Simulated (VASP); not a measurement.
Set up this calculation in VASP 6.6.1, as the native input.

```yaml
Task: single point
Functional: PBEsol
Dispersion: D3(BJ)
Potentials_or_basis: VASP PAW PBE potentials, release 64 (Se, W_sv, Te)
Cutoff: 400 eV
k_mesh: 12 × 12 × 1
Occupations: gaussian, width 0.04 eV
Spin: no spin polarisation
Dipole_correction: yes
Further_INCAR_settings: ALGO = Normal; EDIFF = 1e-06; NBANDS = 20; NELMDL = -8
```

The structure of TeWSe lies in POSCAR:

```
TeWSe
1.0
    3.3046191221      0.0000000000      0.0000000000
   -1.6523095610      2.8618841095      0.0000000000
    0.0000000000      0.0000000000     26.2800000000
Se W Te
1 1 1
Direct
    0.6666666667      0.3333333333      0.2940803280
    0.3333333333      0.6666666667      0.3566100460
    0.6666666667      0.3333333333      0.4287178670
```

The input as run:

INCAR

```
PREC = Accurate
ENCUT = 400
EDIFF = 1E-6
ISMEAR = 0
SIGMA = 0.04
LREAL = False
LASPH = True
NELM = 120
ALGO = Normal
ISIF = 2
LWAVE = False
LCHARG = False
LDIPOL = True
IDIPOL = 3
DIPOL = 0.5 0.5 0.360
GGA = PS
IVDW = 12
NBANDS = 20
GGA_COMPAT = False
NELMDL = -8
```

KPOINTS

```
Automatic mesh
0
Gamma
  12 12 1
```

Potentials or basis: VASP PAW PBE potentials, release 64 (Se, W_sv, Te).

Launch:

```sh
$ cat potpaw_PBE.64/Se/POTCAR potpaw_PBE.64/W_sv/POTCAR potpaw_PBE.64/Te/POTCAR > POTCAR
$ mpirun -np 1 vasp_std > vasp.out
```

Results of the run:

The largest force is 0.075 eV/Å, the band gap on the k mesh is 1.46 eV (least direct gap 1.80 eV) and the dispersion energy per atom is -0.335 eV.

Caveat: the PAW data sets were made with another functional, which shifts forces and pressure a little; spin-orbit coupling is left out, which moves the levels of the heavy elements.

Wall time 2.3 min on 1 thread of Intel(R) Xeon(R) Processor (Emerald Rapids), with other jobs on the host, peak memory 0.35 GiB.
